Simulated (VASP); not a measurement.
Gd:

```
Gd
1.0
    -1.98366    1.98366    1.98366
     1.98366   -1.98366    1.98366
     1.98366    1.98366   -1.98366
Gd
1
Direct
  0.00000 0.00000 0.00000
```

This isn't the form of Gd at room conditions, which is hcp.

Base run:

* Program: VASP 6.6.1
* Functional: PBEsol
* Potentials or basis: VASP PAW PBE potentials, release 64 (Gd)
* Cutoff: 520 eV
* k mesh: 9 × 9 × 9
* Occupations: fermi-dirac, width 0.05 eV
* Spin: collinear spin, ferromagnetic start
* Starting moments: [7.0] μB

Its results: pressure -0.4 GPa; net moment 7.58 μB per cell; site moments Gd +7.00 μB.

The run is repeated on the same cell with these changes: functional from PBEsol to LDA; further incar settings from ALGO = Normal; EDIFF = 1e-06; NBANDS = 19 to ALGO = Fast; EDIFF = 1e-06; NBANDS = 19. What comes out?

Pressure -2.3 GPa; net moment 7.45 μB per cell; site moments Gd +6.94 μB.

Caveats: the PAW data sets were made with another functional, which shifts forces and pressure a little.

Wall time of the runs: PBEsol single point, 99 s on one MPI rank of Intel Xeon Platinum 8488C (Sapphire Rapids); LDA single point, 3 min on one MPI rank of Intel Xeon Platinum 8375C (Ice Lake). The times give a sense of scale, and aren't a controlled comparison. The hosts were shared with other jobs.
